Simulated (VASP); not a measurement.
Here is a VASP 6.6.1 calculation.

File INCAR:

```
SYSTEM = TaH
PREC = Accurate
ENCUT = 500
EDIFF = 1E-7
ISMEAR = 0
SIGMA = 0.2
LREAL = .False.
LASPH = .True.
NELM = 120
ALGO = Normal
ISIF = 3
LWAVE = .False.
LCHARG = .False.
GGA = PE
IBRION = 2
NSW = 36
EDIFFG = -0.08
GGA_COMPAT = .False.
NELMIN = 4
```

The input KPOINTS:

```
Automatic mesh
0
Gamma
  6 6 4
  0 0 0
```

POSCAR

```
TaH
1.0
    3.0203673300      0.0000000000      0.0000000000
    0.0000000000      3.0203673300      0.0000000000
    0.0000000000      0.0000000000      5.5891855800
Ta H
2 2
Direct
    0.0000000000      0.5000000000      0.8548160800
    0.5000000000      0.0000000000      0.1451839200
    0.0000000000      0.5000000000      0.3690612600
    0.5000000000      0.0000000000      0.6309387400
```

Potentials or basis: VASP PAW PBE potentials, release 64 (Ta_pv, H).

The run is started by

```console
$ cat potpaw_PBE.64/Ta_pv/POTCAR potpaw_PBE.64/H/POTCAR > POTCAR
$ mpirun -np 1 vasp_std > vasp.out
```

**Question.** Estimate the space group after relaxing (to 0.1 Å).

**Answer.** P4/nmm (No. 129).

**Question.** Estimate the band gap on the k mesh.

**Answer.** Zero (bands 12 and 13 overlap by 2.65 eV).

**Question.** What does it give for the relaxed volume?

**Answer.** 10.19 Å³/atom.

Stress tensor (GPa, compression positive):
```
0.08 0.00 0.00
0.00 0.08 0.00
0.00 0.00 0.20
```

Caveat: the volume moved by over 15 % at a fixed basis, so the end points are rough; spin-orbit coupling is left out, which moves the levels of the heavy elements.

Cost: the PBE cell relaxation behind this (4 atoms in its input) took 7.1 min of wall time on one MPI rank of Intel Xeon 8481C. The host was shared, so the time is rough.
